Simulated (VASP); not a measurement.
Wanted: the native input for a VASP 6.6.1 run.

```
Task                   : electric field gradients
Functional             : PBE
Potentials or basis    : VASP PAW PBE potentials, release 64 (B, Ca_sv, N)
Cutoff                 : 520 eV
k mesh                 : 2 × 2 × 2, shifted
Occupations            : fermi-dirac, width 0.01 eV
Spin                   : collinear spin
Fixed moment           : 1 μB
Dipole correction      : no
Further INCAR settings : LREAL = Auto; ALGO = Normal; EDIFF = 1e-08; NBANDS = 94
```

The structure of CaB15N16 (a cell with a defect) (Ca_B) lies in POSCAR:

```
CaB15N16
1.0
   -3.6241103844      3.6241103844     -3.6241103844
    3.6241103844      3.6241103844      3.6241103844
    3.6241103844     -3.6241103844     -3.6241103844
B Ca N
15 1 16
Direct
   -0.0093286862     -0.0120740885     -0.0063165500
   -0.0022624260      0.2455178010      0.7606152644
   -0.0023017324      0.5109324457      0.4952260941
   -0.0093363797      0.7439895532      0.2376282943
    0.2505614934     -0.0041436612      0.7612432198
    0.2505680657      0.5115586097      0.2455097558
    0.2505668383      0.7469375849     -0.0033813874
    0.5104776339      0.0038883804      0.4975235299
    0.5104738979      0.2478191502      0.2535720916
    0.5033943583      0.4983518767      0.0134649105
    0.5034346156      0.7638264752      0.7480994108
    0.7429324340     -0.0125729802      0.2371342150
    0.7505827589      0.2506539860      0.0003429161
    0.7582257275      0.4950610649      0.7447670398
    0.7505608595      0.7506404577      0.5003368078
    0.2506458257      0.2777555812      0.5273134370
   -0.0483997262     -0.0499430296      0.1997658344
   -0.0040852882      0.2499651215      0.0065470209
    0.0113622297      0.5011947244      0.7508815851
   -0.0041046045      0.7568546077      0.4996475759
    0.2505660456     -0.0072464663      0.0068726434
    0.2505554316      0.2427566845      0.8220593186
    0.2505617716      0.5725351611      0.4924634954
    0.2505634117      0.7571976300      0.2424475099
    0.5052382950      0.0115422956      0.7543200800
    0.5495876736      0.2490158618      0.4987180847
    0.5052281273      0.5046224706      0.2612150322
    0.4897735978      0.7404018620     -0.0099129146
    0.7555887087     -0.0049808464      0.4989871504
    0.7556052129      0.2492990502      0.2447230117
    0.7455380184      0.4900015186     -0.0060392145
    0.7455305241      0.7442664358      0.7397021831
```

The input as run:

INCAR

```
SYSTEM = CaB15N16
PREC     = Accurate       ! precision mode
ENCUT    = 520            ! plane-wave cutoff, eV
EDIFF    = 1E-8           ! SCF threshold, eV
ISMEAR   = -1             ! smearing method
SIGMA    = 0.01           ! smearing width, eV
LREAL    = Auto         
LASPH    = .True.         ! aspherical terms in the spheres
NELM     = 150            ! most SCF steps
ALGO     = Normal         ! electronic algorithm
ISIF     = 2              ! what is computed and relaxed
LWAVE    = .False.        ! write WAVECAR
LCHARG   = .False.        ! write CHGCAR
ISPIN    = 2              ! spin polarisation
MAGMOM   = 0 0 0 0 0 0 0 0 0 0 0 0 0 0 0 0.06 0.02 0.03 0 0.03 0.03 0.2 0.2 0.03 0.03 0.02 0.03 0 0.01 0.01 0.01 0.01 ! initial moments
LORBIT   = 11             ! projections on sites
NUPDOWN  = 1.0            ! fixed moment
GGA      = PE             ! functional
LEFG     = .True.       
NBANDS   = 94             ! bands
```

KPOINTS

```
Automatic mesh
0
Gamma
  2 2 2
  0.5 0.5 0.5
```

Potentials or basis: VASP PAW PBE potentials, release 64 (B, Ca_sv, N).

Launch:

```sh
$ cat potpaw_PBE.64/B/POTCAR potpaw_PBE.64/Ca_sv/POTCAR potpaw_PBE.64/N/POTCAR > POTCAR
$ mpirun -np 1 vasp_std > vasp.out
```

It gave:

```yaml
Pressure: 31.9 GPa
Largest_force: 0.349 eV/Å
Net_moment: 1.00 μB per cell
Site_moments: B -0.00, -0.01, +0.01; Ca +0.09; N +0.02, +0.03, +0.01, +0.23 μB
Valence_electrons_inside_the_program's_atomic_spheres: B 2.07, 2.11, 2.17, 2.05; Ca 8.95; N 4.12, 3.98, 3.96, 4.06
```

Caveat: the k points lie up to 0.61 Å⁻¹ apart; without QUAD_EFG the Cq values of the log hold for a quadrupole moment of 1 mb, not for the nuclei; the total moment is fixed, so each spin has its own Fermi level.

Run time: 9.1 min on 1 thread of AMD EPYC 7R13 Processor (Zen 3), on a shared host, peak memory 0.43 GiB.
